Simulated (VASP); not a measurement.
Here is a VASP 6.6.1 calculation.

The input INCAR:

```
PREC     = Accurate       # precision mode
ENCUT    = 600            # plane-wave cutoff, eV
EDIFF    = 1E-6           # SCF threshold, eV
ISMEAR   = 0              # smearing method
SIGMA    = 0.05           # smearing width, eV
LREAL    = False          # projectors in reciprocal space
LASPH    = True           # aspherical terms in the spheres
NELM     = 120            # most SCF steps
ALGO     = Normal         # electronic algorithm
ISIF     = 2              # what is computed and relaxed
LWAVE    = False          # write WAVECAR
LCHARG   = True           # write CHGCAR
GGA      = PE             # functional
IVDW     = 12             # dispersion correction
LELF     = True           # ELF
LVHAR    = True         
NBANDS   = 19             # bands
GGA_COMPAT= False
```

The input KPOINTS:

```
regular mesh
0
Gamma
  8 8 8
```

File POSCAR:

```
CaF2
1.0
    0.0000000000      2.6979231173      2.6979231173
    2.6979231173      0.0000000000      2.6979231173
    2.6979231173      2.6979231173      0.0000000000
Ca F
1 2
Direct
    0.0000000000      0.0000000000      0.0000000000
    0.2500000000      0.2500000000      0.2500000000
    0.7500000000      0.7500000000      0.7500000000
```

Potentials or basis: VASP PAW PBE potentials, release 64 (Ca_sv, F).

Command:

```sh
$ cat potpaw_PBE.64/Ca_sv/POTCAR potpaw_PBE.64/F/POTCAR > POTCAR
$ mpirun -np 1 vasp_std > vasp.out
```

Problem. Predict the band gap on the k mesh.

Solution. 7.50 eV (least direct gap 7.76 eV).

Problem. Estimate the pressure.

Solution. 3.9 GPa.

Problem. Predict the dispersion energy per atom.

Solution. -0.162 eV.

Caveat: the cell stands under pressure. A k mesh can miss the band edges.

Run time: the PBE+D3(BJ) single point behind this (3 atoms in its input) took 16 s (wall time) on one MPI rank of Intel Xeon Platinum 8488C (Sapphire Rapids). The host was shared with other jobs, which can slow a run.
